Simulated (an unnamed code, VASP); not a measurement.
**Two plane-wave programs on SnSO**

```
CELL_PARAMETERS angstrom
3.32716 0.00000 0.00000
-1.66358 2.88140 0.00000
0.00000 0.00000 29.50657
ATOMIC_POSITIONS crystal
Sn 0.33333 0.66667 0.31171
O 0.66667 0.33333 0.34867
S 0.66667 0.33333 0.25467
```

Alike in both runs: task single point; functional r2SCAN; k mesh 12 × 12 × 1; occupations fermi-dirac, width 0.02 eV; no spin polarisation.

|  | VASP | unnamed code |
| --- | --- | --- |
| version | VASP 6.6.1 | unnamed code |
| potentials or method | VASP PAW PBE potentials, release 64 (Sn_d, O, S) | plane waves, PAW |
| plane-wave cutoff (eV) | 520 | 500 |
| valence electrons in the cell | 26 | 26 |

VASP gave:

* rms of the force components (eV/Å): 0.040

Question: Which values does the unnamed code return?

Answer: rms of the force components (eV/Å): 0.000.

VASP's potentials were made for PBE, not for r2SCAN. Atom by atom the forces differ by 0.041 eV/Å (rms over components). The functional is the same, so the differences come from potentials, cutoffs and numerics. The unnamed code's warnings: xc potential rough in thin density.

How long it took:

|  | VASP | unnamed code |
| --- | --- | --- |
| wall time | not given | 18 s |
| run on | 1 core | 4 threads |
| processor | AMD EPYC 9755 | Arm Neoverse N1 |
| launch command | `mpirun -np 1 vasp_std > vasp.out` | `dft run input.yaml --threads 4 --pin off --max-ram 5529MiB --backend cpu --events-out ev --progress --plain --runs-dir out` |

Each time is that of a single run on a host shared with other jobs, which can slow it. A time includes anything else that the run computed. The unnamed code was a development build. These times show the scale of the cost.
